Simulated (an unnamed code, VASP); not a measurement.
Te3O2 in VASP and in the unnamed code

```
Te O
1.0
     4.73253    0.00000    0.00000
    -2.36627    4.09849    0.00000
     0.00000    0.00000    5.85137
Te O
3 2
Direct
  0.00000 0.00000 0.00000
  0.33333 0.66667 0.64394
  0.66667 0.33333 0.35606
  0.33333 0.66667 0.16642
  0.66667 0.33333 0.83358
```

Change from the starting cell: species swapped into the Ga3Pt2 type (P-3m1, No. 164).

Alike in both runs: task single point; functional PBE; k mesh 6 × 6 × 4; occupations gaussian, width 0.1 eV; no spin polarisation.

|  | VASP | unnamed code |
| --- | --- | --- |
| version | VASP 6.6.1 | unnamed code |
| potentials or method | VASP PAW PBE potentials, release 64 (Te, O) | scalar-relativistic, plane waves, PAW |
| plane-wave cutoff (eV) | 520 | 420 |
| valence electrons in the cell | 30 | 60 |

VASP gave:

```
gap on the k mesh at the Fermi level (eV)                     : none
pressure (GPa)                                                : -11.3
traceless stress, the component that is largest in VASP (GPa) : 0.43
rms of the force components (eV/Å)                            : 0.302
```

Task: Which values does the unnamed code return?

Result: gap on the k mesh at the Fermi level (eV): none; pressure (GPa): -11.1; traceless stress, the component that is largest in VASP (GPa): 0.44; rms of the force components (eV/Å): 0.303.

Atom by atom the forces differ by 0.001 eV/Å (rms over components). A gap of «none» marks a metal or a gap that the smearing closes. VASP's potentials hold 30 valence electrons a cell and the unnamed code's 60, so a difference there can come from the potentials and not from the codes.

Spin-orbit coupling is off throughout.

How long it took:

|  | VASP | unnamed code |
| --- | --- | --- |
| wall time | not given | 6.4 s |
| run on | 1 core | 1 thread |
| processor | AMD EPYC 9755 | Arm Neoverse V1 |
| launch command | `mpirun -np 1 vasp_std > vasp.out` | `dft run input.yaml --threads 1 --pin off --max-ram 2560MiB --backend cpu --events-out ev --progress --plain --runs-dir out` |

Each time is that of a single run on a host shared with other jobs, which can slow it. A run may also have computed things that aren't shown. The unnamed code was a development build.
